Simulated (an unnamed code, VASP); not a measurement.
# LiGdSe2: VASP beside the unnamed code

```
CELL_PARAMETERS angstrom
2.05174 1.18457 6.46279
-2.05174 1.18457 6.46279
0.00000 -2.36915 6.46279
ATOMIC_POSITIONS crystal
Li 0.50000 0.50000 0.50000
Gd 0.00000 0.00000 0.00000
Se 0.75165 0.75165 0.75165
Se 0.24835 0.24835 0.24835
```

Alike in both runs: task single point; functional PBEsol; k mesh 6 × 6 × 6; occupations fermi-dirac, width 0.05 eV; collinear spin; Hubbard terms Gd f U = 1.0 eV.

```csv
,VASP,unnamed code
version,VASP 6.6.1,unnamed code
potentials or method,"VASP PAW PBE potentials, release 64 (Li_sv, Gd, Se), cutoff 520 eV","all-electron LAPW, scalar-relativistic"
```

|  | VASP | unnamed code | unnamed code less VASP |
| --- | --- | --- | --- |
| rms of the force components (eV/Å) | 0.047 | 0.051 | +0.0045 |
| net moment per atom (μB) | 1.75 | 1.75 | 0.000 |
| size of the moment on the site where the two differ most (μB) | 6.80 | 6.98 | +0.180 |

VASP's potentials were made for PBE, not for PBEsol. Site moments also hang on the region over which each program counts them. The programs project onto different local orbitals, so the same U acts differently, and such runs can settle in different states. Atom by atom the forces differ by 0.005 eV/Å (rms over components). The unnamed code ran all-electron here, and VASP with PAW potentials.

Spin-orbit coupling is off throughout. Noted on VASP's run: the cutoff is under 1.25 times that of the potentials, so the pressure is a little rough.

Time and hardware:

- unnamed code: 32 s of wall time on 2 threads of an Intel Xeon Platinum 8488C (Sapphire Rapids), started by `dft run input.yaml --threads 2 --pin off --max-ram 6144MiB --backend cpu --events-out ev --progress --plain --runs-dir out`.

Each run was timed once on a host shared with other jobs, which can slow it. A time includes anything else that the run computed. The unnamed code was a development build.
